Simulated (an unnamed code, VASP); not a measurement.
## Bi: VASP beside the unnamed code

INCAR

```
  PREC = Accurate
  ENCUT = 520
  EDIFF = 1E-6
  ISMEAR = 1
  SIGMA = 0.2
  LREAL = False
  LASPH = True
  NELM = 100
  ALGO = Normal
  ISIF = 2
  LWAVE = False
  LCHARG = False
  LDIPOL = True
  IDIPOL = 3
  DIPOL = 0.5 0.5 0.324
  GGA = PE
  NBANDS = 38
```

KPOINTS

```
regular mesh
0
Gamma
  4 4 1
```

The input POSCAR:

```
Bi
1.0
    5.1182504689      0.0000000000      0.0000000000
    0.0000000000      4.5196968759      0.0000000000
    0.0000000000      0.0000000000     29.3597916812
Bi
4
Direct
    0.0480844891      0.0000000000      0.3738669590
    0.4519155109      0.5000000000      0.3738669590
    0.5480844891      0.5000000000      0.2732765973
    0.9519155109      0.0000000000      0.2732765973
```

Input for the unnamed code:

```yaml
crystal:
  lattice:
    - [5.1182504689, 0.0, 0.0]
    - [0.0, 4.5196968759, 0.0]
    - [0.0, 0.0, 29.3597916812]
  atoms:
    - { symbol: Bi, position: [0.0480844891, 0.0, 0.373866959] }
    - { symbol: Bi, position: [0.4519155109, 0.5, 0.373866959] }
    - { symbol: Bi, position: [0.5480844891, 0.5, 0.2732765973] }
    - { symbol: Bi, position: [0.9519155109, 0.0, 0.2732765973] }
  periodic: [true, true, false]
kpoints:
  mp_grid: { grid: [4, 4, 1] }
hamiltonian:
  xc: pbe
scf:
  occupations: { method: cold, width: 0.2 }
  n_extra_bands: 5
output:
  forces: true
  stress: true
  eigenvalues: true
```

Alike in both runs: task single point; functional PBE; k mesh 4 × 4 × 1; no spin polarisation.

```csv
,VASP,unnamed code
version,VASP 6.6.1,unnamed code
potentials or method,"VASP PAW PBE potentials, release 64 (Bi_d)",plane waves
plane-wave cutoff (eV),520,420
occupations,"methfessel-paxton of order 1, width 0.2 eV","cold, width 0.2 eV"
valence electrons in the cell,60,60
```

```tsv
	VASP	unnamed code	unnamed code less VASP
rms of the force components (eV/Å)	0.096	0.092	-0.0044
```

Atom by atom the forces differ by 0.004 eV/Å (rms over components). The unnamed code's warnings: smearing energy in gap.

Neither program's run includes spin-orbit coupling.

Cost of the runs:

|  | VASP | unnamed code |
| --- | --- | --- |
| wall time | not given | 8.2 s |
| run on | 1 core | 4 threads |
| processor | Intel Xeon Platinum 8488C (Sapphire Rapids) | Arm Neoverse N1 |
| launch command | `mpirun -np 1 vasp_std > vasp.out` | `dft run input.yaml --threads 4 --pin off --max-ram 4608MiB --backend cpu --events-out ev --progress --plain --runs-dir out` |

Each run was timed once on a shared host, so it is rough. A run may also have computed things that aren't shown. The unnamed code was a development build.
